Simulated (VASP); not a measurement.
# Pt in VASP: notebook

Pt is run at these levels: PBE; tasks: single point.

Everything below comes from runs of VASP 6.6.1. Logs are shortened: lines on timing, memory, paths and dates and some standing lists are left out, and cuts for length are marked.

### 1 The cell of the first run

It takes space group R-3m (No. 166, trigonal). The conventional cell has a = 2.787 Å, b = 2.787 Å, c = 6.936 Å, α = 90.00°, β = 90.00°, γ = 120.00°. Pt (site symmetry -3m) has 12 Pt at 2.79 to 2.82 Å within 3.7 Å.

### 2 Single point, PBE

INCAR

```
SYSTEM = Pt
PREC     = Accurate       ! precision mode
ENCUT    = 500            ! plane-wave cutoff, eV
EDIFF    = 1E-6           ! SCF threshold, eV
ISMEAR   = 0              ! smearing method
SIGMA    = 0.1            ! smearing width, eV
LREAL    = .FALSE.        ! projectors in reciprocal space
LASPH    = .TRUE.         ! aspherical terms in the spheres
NELM     = 120            ! most SCF steps
ALGO     = Normal         ! electronic algorithm
ISIF     = 2              ! what is computed and relaxed
LWAVE    = .FALSE.        ! write WAVECAR
LCHARG   = .FALSE.        ! write CHGCAR
GGA      = PE             ! functional
NBANDS   = 28             ! bands
GGA_COMPAT= .FALSE.
```

KPOINTS

```
Automatic mesh
0
G
  9 9 15
  0 0 0
```

POSCAR

```
Pt
1.0
    5.5744824281      0.0000000000      0.0000000000
   -2.7872412141      4.8276433957      0.0000000000
   -1.3936206070      0.8046072326      2.3119451328
Pt
4
Direct
    0.0000000000      0.5000000000      0.0000000000
    0.5000000000      0.5000000000      0.0000000000
    0.0000000000      0.0000000000      0.0000000000
    0.5000000000      0.0000000000      0.0000000000
```

Potentials or basis: VASP PAW PBE potentials, release 64 (Pt).

Command:

```sh
cat potpaw_PBE.64/Pt/POTCAR > POTCAR
mpirun -np 1 vasp_std > vasp.out
```

OUTCAR:

```text
SYSTEM = Pt
   PREC = Accurate
   ENCUT = 500
   EDIFF = 1E-6
   ISMEAR = 0
   LREAL = .FALSE.
   LASPH = .TRUE.
   NELM = 120
   ISIF = 2
   GGA = PE

 ion  position               nearest neighbor table
   1  0.000  0.500  0.000-   4 2.79   4 2.79   2 2.79   2 2.79   3 2.79   3 2.79   2 2.82   2 2.82
                             3 2.82   3 2.82
   2  0.500  0.500  0.000-   3 2.79   3 2.79   1 2.79   1 2.79   4 2.79   4 2.79   1 2.82   1 2.82
                             4 2.82   4 2.82
   3  0.000  0.000  0.000-   2 2.79   2 2.79   4 2.79   4 2.79   1 2.79   1 2.79   4 2.82   4 2.82
                             1 2.82   1 2.82
   4  0.500  0.000  0.000-   1 2.79   1 2.79   3 2.79   3 2.79   2 2.79   2 2.79   3 2.82   3 2.82
                             2 2.82   2 2.82

  LATTYP: Found a base centered monoclinic cell.
 ALAT       =     7.9254968495
 B/A-ratio  =     0.7033606263
 C/A-ratio  =     0.3554165969
 COS(beta)  =    -0.0148665801

  Lattice vectors:

 A1 = (  -1.3936206071,   4.0230361631,  -2.3119451328)
 A2 = (  -4.1808618211,  -0.8046072326,  -2.3119451328)
 A3 = (  -1.3936206070,   0.8046072326,   2.3119451328)

Analysis of symmetry for initial positions (statically):
=====================================================================
 Subroutine PRICEL returns following result:

  LATTYP: Found a trigonal (rhomboedric) cell.
 ALAT       =     2.8168531187
 COS(alpha) =     0.5104571510

  Lattice vectors:

 A1 = (   0.0000000001,  -1.6092144653,   2.3119451328)
 A2 = (   1.3936206070,   0.8046072326,   2.3119451328)
 A3 = (  -1.3936206070,   0.8046072326,   2.3119451328)

   4 primitive cells build up your supercell.

 Routine SETGRP: Setting up the symmetry group for a
 base centered monoclinic supercell.

 Subroutine GETGRP returns: Found  4 space group operations
 (whereof  4 operations were pure point group operations)
 out of a pool of  4 trial point group operations.

The static configuration has the point symmetry C_2h.

Analysis of symmetry for dynamics (positions and initial velocities):
=====================================================================
 Subroutine PRICEL returns following result:

  LATTYP: Found a trigonal (rhomboedric) cell.
 ALAT       =     2.8168531187
 COS(alpha) =     0.5104571510

  Lattice vectors:

 A1 = (   0.0000000001,  -1.6092144653,   2.3119451328)
 A2 = (   1.3936206070,   0.8046072326,   2.3119451328)
 A3 = (  -1.3936206070,   0.8046072326,   2.3119451328)

   4 primitive cells build up your supercell.

 Routine SETGRP: Setting up the symmetry group for a
 base centered monoclinic supercell.

 Subroutine GETGRP returns: Found  4 space group operations
 (whereof  4 operations were pure point group operations)
 out of a pool of  4 trial point group operations.

The dynamic configuration has the point symmetry C_2h.

 Subroutine INISYM returns: Found  4 space group operations
 (whereof  4 operations are pure point group operations),
 and found     4 'primitive' translations

----------------------------------------------------------------------------------------

                                     Primitive cell

  volume of cell :      15.5545

  direct lattice vectors                    reciprocal lattice vectors
     0.000000000 -1.609214465  2.311945133     0.000000000 -0.414280807  0.144178739
     1.393620607  0.804607233  2.311945133     0.358777703  0.207140403  0.144178739
    -1.393620607  0.804607233  2.311945133    -0.358777703  0.207140403  0.144178739

  length of vectors
     2.816853119  2.816853119  2.816853119     0.438652591  0.438652591  0.438652591

  position of ions in fractional coordinates (direct lattice)
     0.000000000  1.000000000  0.000000000

  ion indices of the primitive-cell ions
   primitive index   ion index
                 1           1

----------------------------------------------------------------------------------------

 KPOINTS: Automatic mesh

Automatic generation of k-mesh.
 Grid dimensions read from file:
 generate k-points for:    9    9   15

 Generating k-lattice:

  Cartesian coordinates                     Fractional coordinates (reciprocal lattice)
     0.019932095  0.011507800  0.008009930     0.111111111 -0.000000000 -0.000000000
     0.000000000  0.023015600 -0.008009930     0.000000000  0.111111111  0.000000000
     0.000000000  0.000000000  0.028835748     0.000000000  0.000000000  0.066666667

  Length of vectors
     0.024369588  0.024369588  0.028835748

  Shift w.r.t. Gamma in fractional coordinates (k-lattice)
     0.000000000  0.000000000  0.000000000

 Subroutine IBZKPT returns following result:
 ===========================================

 Found    340 irreducible k-points:

 Following reciprocal coordinates:
            Coordinates               Weight
  0.000000  0.000000  0.000000      1.000000
  0.111111  0.000000  0.000000      4.000000
  0.222222 -0.000000  0.000000      4.000000
  0.333333 -0.000000  0.000000      4.000000
  0.444444 -0.000000  0.000000      4.000000
  0.111111  0.111111  0.000000      2.000000
[... 16 lines left out ...]
 -0.333333  0.333333  0.000000      2.000000
  0.444444  0.444444 -0.000000      2.000000
 [... further k-points ...]
   k-points           NKPTS =    340   k-points in BZ     NKDIM =    340   number of bands    NBANDS=     28
   number of dos      NEDOS =    301   number of ions     NIONS =      4
   total plane-waves  NPLWV =  42336
   dimension x,y,z NGX =    42 NGY =   42 NGZ =   24
   dimension x,y,z NGXF=    84 NGYF=   84 NGZF=   48
   ions per type =               4
   NGX,Y,Z   is equivalent  to a cutoff of  12.53, 12.53, 14.16 a.u.
   NGXF,Y,Z  is equivalent  to a cutoff of  25.05, 25.05, 28.33 a.u.
 SYSTEM =  Pt
   PREC   = accura    normal or accurate (medium, high low for compatibility)
   ISTART =      0    job   : 0-new  1-cont  2-samecut
   ICHARG =      2    charge: 1-file 2-atom 10-const
   ISPIN  =      1    spin polarized calculation?
   LNONCOLLINEAR =      F non collinear calculations
   LSORBIT =      F    spin-orbit coupling
   LASPH  =      T    aspherical Exc in radial PAW
   ENCUT  =  500.0 eV  36.75 Ry    6.06 a.u.  10.16 10.16  5.14*2*pi/ulx,y,z
   NELM   =    120;   NELMIN=  2; NELMDL= -5     # of ELM steps
   EDIFF  = 0.1E-05   stopping-criterion for ELM
   LREAL  =      F    real-space projection
   EDIFFG = 0.1E-04   stopping-criterion for IOM
   NSW    =      0    number of steps for IOM
   IBRION =     -1    ionic relax: 0-MD 1-quasi-New 2-CG
   NFREE  =      0    steps in history (QN), initial steepest desc. (CG)
   ISIF   =      2    stress and relaxation
   ISYM   =      2    0-nonsym 1-usesym 2-fastsym
   POTIM  = 0.5000    time-step for ionic-motion
   TEBEG  =    0.0;   TEEND  =   0.0 temperature during run
   PSTRESS=    0.0 pullay stress
   NELECT =      40.0000    total number of electrons
   NUPDOWN=      -1.0000    fix difference up-down
   EMIN   =  10.00;   EMAX   =-10.00  energy-range for DOS
   EFERMI =   0.00;   METHOD = LEGACY
   ISMEAR =     0;   SIGMA  =   0.10  broadening in eV -4-tet -1-fermi 0-gaus
   EFERMI_NEDOS =   21; number of points for ismear=-14 and -15
   IALGO  =     38    algorithm
   IMIX   =      4    mixing-type and parameters
     AMIX     =   0.40;   BMIX     =  1.00
     AMIX_MAG =   1.60;   BMIX_MAG =  1.00
  volume/ion in A,a.u.               =      15.55       104.97
  Fermi-wavevector in a.u.,A,eV,Ry     =   1.412936  2.670061 27.162499  1.996387
  Thomas-Fermi vector in A             =   2.534633
   LORBIT       =      0    0 simple, 1 ext, 2 COOP (PROOUT), +10 PAW based schemes
   GGA     = PE    functional components
   LHFCALC =     F    Hartree Fock is set to
   AEXX    =    0.0000 exact exchange contribution
   IVDW    =     0    specifies the selected vdW correction
   LEPSILON=     F    determine dielectric tensor
   LRPA    =     F    only Hartree local field effects (RPA)
 non-spin polarized calculation
 Gauss-broadening in eV      SIGMA  =   0.10
  energy-cutoff  :      500.00
  volume of cell :       62.22
 maximum number of plane-waves:      1596
 NGX is ok and might be reduce to    42

 number of electron      40.0000005 magnetization

 Free energy of the ion-electron system (eV)
  ---------------------------------------------------
  ext. energy  EPLUGINS =         0.00000000
  ---------------------------------------------------
  free energy    TOTEN  =       -24.39868416 eV

  energy without entropy =      -24.35819438  energy(sigma->0) =      -24.37843927

 E-fermi :  10.6789     XC(G=0): -13.3052

 val. band max:       10.6778243956   @ k =   0.2222  -0.2222   0.2000
 cond. band min:      10.6792627930   @ k =  -0.1111  -0.0000   0.4000
 fundamental gap:      0.0014383974
 Fermi energy:        10.6788993322

 k-point     1 :       0.0000    0.0000    0.0000
  band No.  band energies     occupation
      1       0.8070      2.00000
      2       3.6868      2.00000
      3       3.6868      2.00000
      4       3.9364      2.00000
      5       4.3763      2.00000
      6       6.8984      2.00000
[... 20 lines left out ...]
     27      19.2330      0.00000
     28      21.7860      0.00000

 k-point     2 :       0.1111    0.0000    0.0000
  band No.  band energies     occupation
      1       0.9290      2.00000
      2       3.6862      2.00000
      3       3.7838      2.00000
      4       4.0137      2.00000
      5       4.4421      2.00000
      6       6.9151      2.00000
[... 20 lines left out ...]
     27      19.3471      0.00000
     28      22.0656      0.00000

 k-point     3 :       0.2222   -0.0000    0.0000
  band No.  band energies     occupation
      1       1.2845      2.00000
      2       3.6565      2.00000
      3       4.0565      2.00000
      4       4.2237      2.00000
      5       4.6480      2.00000
      6       6.7607      2.00000
[... 20 lines left out ...]
     27      19.4480      0.00000
     28      22.1791      0.00000

 k-point     4 :       0.3333   -0.0000    0.0000
  band No.  band energies     occupation
      1       1.8361      2.00000
      2       3.5069      2.00000
      3       4.4307      2.00000
      4       4.4938      2.00000
      5       5.0185      2.00000
      6       6.4818      2.00000
[... 578 lines left out ...]
     27      23.5866      0.00000
     28      25.1262      0.00000

 k-point    23 :      -0.3333    0.3333    0.0000
  band No.  band energies     occupation
      1       2.1778      2.00000
      2       4.1815      2.00000
      3       4.5270      2.00000
      4       4.5270      2.00000
      5       4.9424      2.00000
      6       6.2648      2.00000
[... 20 lines left out ...]
     27      24.7261      0.00000
     28      25.0931      0.00000

 k-point    24 :       0.4444    0.4444   -0.0000
  band No.  band energies     occupation
      1       3.5599      2.00000
      2       3.5599      2.00000
      3       4.6555      2.00000
      4       5.4055      2.00000
      5       5.5936      2.00000
      6       5.5936      2.00000
[... 20 lines left out ...]
     27      22.3119      0.00000
     28      24.7893      0.00000

 [... further k-points ...]
[... 5 lines left out ...]
  --------------------------------------------------------------------------------------
  -------------------------------------------------------------------------------------
  Total        0.6439233      0.6476879     -0.0972916      0.0032602     -0.0419168      0.0726019
  in kB       16.5816395     16.6785813     -2.5053527      0.0839541     -1.0793969      1.8695690
  external PRESSURE =      10.2516227 kB  Pullay stress =       0.0000000 kB

 VOLUME and BASIS-vectors are now :
 -----------------------------------------------------------------------------
  energy-cutoff  :      500.00
  volume of cell :       62.22
      direct lattice vectors                 reciprocal lattice vectors
     5.574482428  0.000000000  0.000000000     0.179388851  0.103570202  0.072089369
    -2.787241214  4.827643396  0.000000000     0.000000000  0.207140403 -0.072089369
    -1.393620607  0.804607233  2.311945133     0.000000000  0.000000000  0.432536216

 POSITION                                       TOTAL-FORCE (eV/Angst)
 -----------------------------------------------------------------------------------
     -1.39362      2.41382      0.00000         0.000000      0.000000      0.000000
      1.39362      2.41382      0.00000         0.000000      0.000000     -0.000000
      0.00000      0.00000      0.00000         0.000000     -0.000000     -0.000000
      2.78724      0.00000      0.00000        -0.000000      0.000000     -0.000000
 -----------------------------------------------------------------------------------
    total drift:                                0.000000     -0.000000     -0.000000

  FREE ENERGIE OF THE ION-ELECTRON SYSTEM (eV)
  ---------------------------------------------------
  free  energy   TOTEN  =       -24.3986841649 eV

  energy  without entropy=      -24.3581943826  energy(sigma->0) =      -24.37843927
```

Run time: 12 min. Hardware: 1 thread of Oxide Virtual Turin-like, shared host; peak memory 0.47 GiB.

Results:

```
Free energy            : -24.3987 eV
Pressure               : 1.0 GPa
Band gap on the k mesh : zero (bands 20 and 21 overlap by 1.46 eV)
```

Stress tensor (GPa, compression positive):
```
 1.66  0.01  0.19
 0.01  1.67 -0.11
 0.19 -0.11 -0.25
```

Levels at points of the mesh, in eV from the Fermi level:
```tsv
k point	band 18	band 19	band 20	band 21	band 22	band 23
(0.00, 0.00, 0.00)	-0.01	-0.01	0.10	0.10	0.46	0.47
```

Caveat: spin-orbit coupling is left out, which moves the levels of the heavy elements.

### 3 Single point, PBE

INCAR

```
SYSTEM = Pt
  PREC = Accurate
  ENCUT = 500
  EDIFF = 1E-6
  ISMEAR = 0
  SIGMA = 0.1
  LREAL = .FALSE.
  LASPH = .TRUE.
  NELM = 120
  ALGO = Normal
  ISIF = 2
  LWAVE = .FALSE.
  LCHARG = .FALSE.
  GGA = PE
  NBANDS = 28
  GGA_COMPAT = .FALSE.
```

KPOINTS

```
regular mesh
0
G
  9 9 15
  0 0 0
```

POSCAR

```
Pt
1.0
    5.5744659467      0.0000095156      0.0135554762
   -2.7872247326      4.8276338801     -0.0135554762
   -1.3879931532      0.8013582206      2.3092968559
Pt
4
Direct
    0.0000000000      0.5000000000      0.0000000000
    0.5000000000      0.5000000000      0.0000000000
    0.0000000000      0.0000000000      0.0000000000
    0.5000000000      0.0000000000      0.0000000000
```

Potentials or basis: VASP PAW PBE potentials, release 64 (Pt).

Command:

```sh
cat potpaw_PBE.64/Pt/POTCAR > POTCAR
mpirun -np 1 vasp_std > vasp.out
```

OUTCAR:

```text
SYSTEM = Pt
   PREC = Accurate
   ENCUT = 500
   EDIFF = 1E-6
   ISMEAR = 0
   LREAL = .FALSE.
   LASPH = .TRUE.
   NELM = 120
   ISIF = 2
   GGA = PE

 ion  position               nearest neighbor table
   1  0.000  0.500  0.000-   3 2.79   3 2.79   4 2.79   4 2.79   2 2.79   2 2.79   2 2.82   2 2.82
                             3 2.82   3 2.82
   2  0.500  0.500  0.000-   4 2.79   4 2.79   3 2.79   3 2.79   1 2.79   1 2.79   1 2.82   1 2.82
                             4 2.82   4 2.82
   3  0.000  0.000  0.000-   1 2.79   1 2.79   2 2.79   2 2.79   4 2.79   4 2.79   4 2.82   4 2.82
                             1 2.82   1 2.82
   4  0.500  0.000  0.000-   2 2.79   2 2.79   1 2.79   1 2.79   3 2.79   3 2.79   3 2.82   3 2.82
                             2 2.82   2 2.82
[... 9 lines left out ...]
 A1 = (  -1.3992315794,   4.0262756595,  -2.3228523321)
 A2 = (  -4.1864727935,  -0.8013677362,  -2.3228523321)
 A3 = (  -1.3879931532,   0.8013582206,   2.3092968559)

Analysis of symmetry for initial positions (statically):
=====================================================================
 Subroutine PRICEL returns following result:

  LATTYP: Found a base centered monoclinic cell.
 ALAT       =     4.8276433957
 B/A-ratio  =     0.5773502692
 C/A-ratio  =     0.5822654454
[... 187 lines left out ...]
  free energy    TOTEN  =       -24.39883402 eV

  energy without entropy =      -24.35869237  energy(sigma->0) =      -24.37876320

 E-fermi :  10.6636     XC(G=0): -13.3004

 val. band max:       10.6623897500   @ k =   0.4444   0.0000   0.4667
 cond. band min:      10.6635792057   @ k =   0.2222  -0.2222   0.2000
 fundamental gap:      0.0011894557
 Fermi energy:        10.6635758749

 k-point     1 :       0.0000    0.0000    0.0000
  band No.  band energies     occupation
      1       0.8009      2.00000
      2       3.6770      2.00000
      3       3.6770      2.00000
      4       3.9262      2.00000
      5       4.3689      2.00000
      6       6.8849      2.00000
[... 733 lines left out ...]
     27      22.2337      0.00000
     28      24.7176      0.00000

 [... further k-points ...]
[... 5 lines left out ...]
  --------------------------------------------------------------------------------------
  -------------------------------------------------------------------------------------
  Total        0.5830965      0.5774672     -0.1934916     -0.0048751      0.0004642     -0.0008040
  in kB       15.0033328     14.8584881     -4.9786246     -0.1254392      0.0119428     -0.0206879
  external PRESSURE =       8.2943987 kB  Pullay stress =       0.0000000 kB

 VOLUME and BASIS-vectors are now :
 -----------------------------------------------------------------------------
  energy-cutoff  :      500.00
  volume of cell :       62.27
      direct lattice vectors                 reciprocal lattice vectors
     5.574465947  0.000009516  0.013555476     0.179214751  0.103670718  0.071741087
    -2.787224733  4.827633880 -0.013555476     0.000174100  0.207039887 -0.071741087
    -1.387993153  0.801358221  2.309296856    -0.001050961  0.000606773  0.432190010

 POSITION                                       TOTAL-FORCE (eV/Angst)
 -----------------------------------------------------------------------------------
     -1.39361      2.41382     -0.00678         0.000000     -0.000000      0.000000
      1.39362      2.41382      0.00000         0.000000      0.000000     -0.000000
      0.00000      0.00000      0.00000        -0.000000     -0.000000      0.000000
      2.78723      0.00000      0.00678        -0.000000      0.000000     -0.000000
 -----------------------------------------------------------------------------------
    total drift:                                0.000000     -0.000000     -0.000000

  FREE ENERGIE OF THE ION-ELECTRON SYSTEM (eV)
  ---------------------------------------------------
  free  energy   TOTEN  =       -24.3988340230 eV

  energy  without entropy=      -24.3586923687  energy(sigma->0) =      -24.37876320
```

OSZICAR:

```text
N       E                     dE             d eps       ncg     rms          rms(c)
DAV:   1     0.237342017761E+03    0.23734E+03   -0.19942E+04 19248   0.133E+03
DAV:   2    -0.186076415289E+02   -0.25595E+03   -0.24522E+03 21228   0.299E+02
DAV:   3    -0.258620663156E+02   -0.72544E+01   -0.70896E+01 21428   0.482E+01
DAV:   4    -0.259229004337E+02   -0.60834E-01   -0.60772E-01 20592   0.463E+00
DAV:   5    -0.259235138413E+02   -0.61341E-03   -0.61339E-03 20956   0.507E-01    0.235E+01
DAV:   6    -0.245508813573E+02    0.13726E+01   -0.26734E+00 20088   0.112E+01    0.124E+01
DAV:   7    -0.244132027764E+02    0.13768E+00   -0.51006E-01 20612   0.475E+00    0.424E+00
DAV:   8    -0.243997700398E+02    0.13433E-01   -0.50533E-02 19748   0.146E+00    0.120E+00
DAV:   9    -0.243988071199E+02    0.96292E-03   -0.99877E-04 20684   0.213E-01    0.454E-02
DAV:  10    -0.243988317139E+02   -0.24594E-04   -0.17261E-05 20800   0.257E-02    0.897E-03
DAV:  11    -0.243988339755E+02   -0.22616E-05   -0.12744E-06 12096   0.700E-03    0.175E-03
DAV:  12    -0.243988340230E+02   -0.47493E-07   -0.11683E-07 10824   0.250E-03
   1 F= -.24398834E+02 E0= -.24378763E+02  d E =-.401417E-01
```

Wall time 10 min (1 thread of Oxide Virtual Turin-like, shared host); peak memory 0.47 GiB.

Results:

```
Free energy            : -24.3988 eV
Pressure               : 0.8 GPa
Band gap on the k mesh : zero (bands 20 and 21 overlap by 1.45 eV)
```

Stress tensor (GPa, compression positive):
```
 1.50 -0.01  0.00
-0.01  1.49  0.00
 0.00  0.00 -0.50
```

Caveat: spin-orbit coupling is left out, which moves the levels of the heavy elements.
